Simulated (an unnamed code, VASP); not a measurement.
# Two plane-wave programs on Pt

INCAR

```
SYSTEM = Pt
ALGO = Fast
EDIFF = 1E-6
ENCUT = 520
ISIF = 2
ISMEAR = 0
LASPH = .TRUE.
LCHARG = .TRUE.
LELF = .TRUE.
LREAL = .FALSE.
LVHAR = .TRUE.
LWAVE = .FALSE.
NBANDS = 11
NELM = 60
PREC = Accurate
SIGMA = 0.15
```

KPOINTS

```
k-points
0
G
  22 22 22
  0 0 0
```

POSCAR

```
Pt
1.0
   -1.5709942720      1.5709942720      1.5709942720
    1.5709942720     -1.5709942720      1.5709942720
    1.5709942720      1.5709942720     -1.5709942720
Pt
1
Direct
    0.0000000000      0.0000000000      0.0000000000
```

Input for the unnamed code:

```yaml
crystal:
  lattice:
    - [-1.570994272, 1.570994272, 1.570994272]
    - [1.570994272, -1.570994272, 1.570994272]
    - [1.570994272, 1.570994272, -1.570994272]
  atoms:
    - { symbol: Pt, position: [0.0, 0.0, 0.0] }
basis:
  ecutwfc: 420
kpoints:
  mp_grid: { grid: [22, 22, 22] }
hamiltonian:
  xc: lda
  pseudopotentials: { kind: paw, paw: { folder: soft_1 } }
scf:
  occupations: { method: gaussian, width: 0.15 }
output:
  forces: true
  stress: true
  eigenvalues: true
```

Alike in both runs: task single point; functional LDA; k mesh 22 × 22 × 22; occupations gaussian, width 0.15 eV; no spin polarisation.

|  | VASP | unnamed code |
| --- | --- | --- |
| version | VASP 6.6.1 | unnamed code |
| potentials or method | VASP PAW LDA potentials, release 64 (Pt), cutoff 520 eV | scalar-relativistic, plane waves, PAW |
| valence electrons in the cell | 10 | 18 |

```csv
,VASP,unnamed code,unnamed code less VASP
gap on the k mesh at the Fermi level (eV),none,none,-
pressure (GPa),-9.6,-10.3,-0.66
```

LDA's correlation is that of Perdew and Zunger in VASP and of Perdew and Wang (1992) in the unnamed code. A gap of «none» marks a metal or a gap that the smearing closes. VASP's potentials hold 10 valence electrons a cell and the unnamed code's 18, so a difference there can come from the potentials and not from the codes.

Neither program's run includes spin-orbit coupling.

How long it took:

- unnamed code: 5.8 s of wall time on 1 thread of an Arm Neoverse N1, started by `dft run input.yaml --threads 1 --pin off --max-ram 2048MiB --backend cpu --events-out ev --progress --plain --runs-dir out`.

Each run was timed once on a shared host, so it is rough. A run may also have computed things that aren't shown. The unnamed code was a development build.
